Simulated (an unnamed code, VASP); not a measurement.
## One calculation of Sn, two programs

POSCAR

```
Sn
1.0
    3.2166205970      3.2166205970      0.0000000000
   -3.2166205970      3.2166205970      0.0000000000
    0.0000000000      0.0000000000      6.4332411939
Sn
4
Direct
    0.0000000000      0.0000000000      0.5000000000
    0.0000000000      0.5000000000      0.2500000000
    0.5000000000      0.5000000000      0.0000000000
    0.5000000000      0.0000000000      0.7500000000
```

Contents of INCAR.step1:

```
PREC = Accurate
ENCUT = 520
ISMEAR = 0
SIGMA = 0.1
LREAL = F
LASPH = T
NELM = 80
NBANDS = 36
GGA = PE
ALGO = Normal
EDIFF = 1E-4
LWAVE = T
LCHARG = F
```

The input INCAR.step2:

```
PREC = Accurate
ENCUT = 520
EDIFF = 1E-6
ISMEAR = 0
SIGMA = 0.1
LREAL = F
LASPH = T
NELM = 80
ALGO = Normal
ISIF = 2
LWAVE = F
LCHARG = F
METAGGA = R2SCAN
LMIXTAU = T
NBANDS = 36
ISTART = 1
```

KPOINTS

```
regular mesh
0
Gamma
  12 12 8
```

Input for the unnamed code:

```yaml
crystal:
  lattice:
    - [3.216620597, 3.216620597, 0.0]
    - [-3.216620597, 3.216620597, 0.0]
    - [0.0, 0.0, 6.4332411939]
  atoms:
    - { symbol: Sn, position: [0.0, 0.0, 0.5] }
    - { symbol: Sn, position: [0.0, 0.5, 0.25] }
    - { symbol: Sn, position: [0.5, 0.5, 0.0] }
    - { symbol: Sn, position: [0.5, 0.0, 0.75] }
basis:
  ecutwfc: 500
kpoints:
  mp_grid: { grid: [12, 12, 8] }
hamiltonian:
  xc: r2scan
scf:
  occupations: { method: gaussian, width: 0.1 }
output:
  forces: true
  stress: true
  eigenvalues: true
```

Change from the starting cell: equal strain along all axes, cell held, atoms relaxed: -2.0 %.

Alike in both runs: task single point; functional r2SCAN; k mesh 12 × 12 × 8; occupations gaussian, width 0.1 eV; no spin polarisation.

```csv
,VASP,unnamed code
version,VASP 6.6.1,unnamed code
potentials or method,"VASP PAW PBE potentials, release 64 (Sn_d)","scalar-relativistic, plane waves, PAW"
plane-wave cutoff (eV),520,500
valence electrons in the cell,56,56
```

|  | VASP | unnamed code | unnamed code less VASP |
| --- | --- | --- | --- |
| gap on the k mesh at the Fermi level (eV) | none | none | - |
| pressure (GPa) | 3.0 | 3.1 | +0.02 |

VASP's potentials were made for PBE, not for r2SCAN. A gap of «none» marks a metal or a gap that the smearing closes. With one functional, cell and mesh, what is left measures potentials, basis and numerics.

Run times:

|  | unnamed code | VASP |
| --- | --- | --- |
| wall time | 71 s | not given |
| run on | 1 thread | 1 core |
| processor | Arm Neoverse V2 | virtual AMD Turin |
| launch command | `dft run input.yaml --threads 1 --pin off --max-ram 2560MiB --backend cpu --events-out ev --progress --plain --runs-dir out` | `mpirun -np 1 vasp_std > vasp.out` |

Each time is that of a single run on a shared host, so it is rough. A run may also have computed things that aren't shown. The unnamed code was a development build. These times show the scale of the cost.
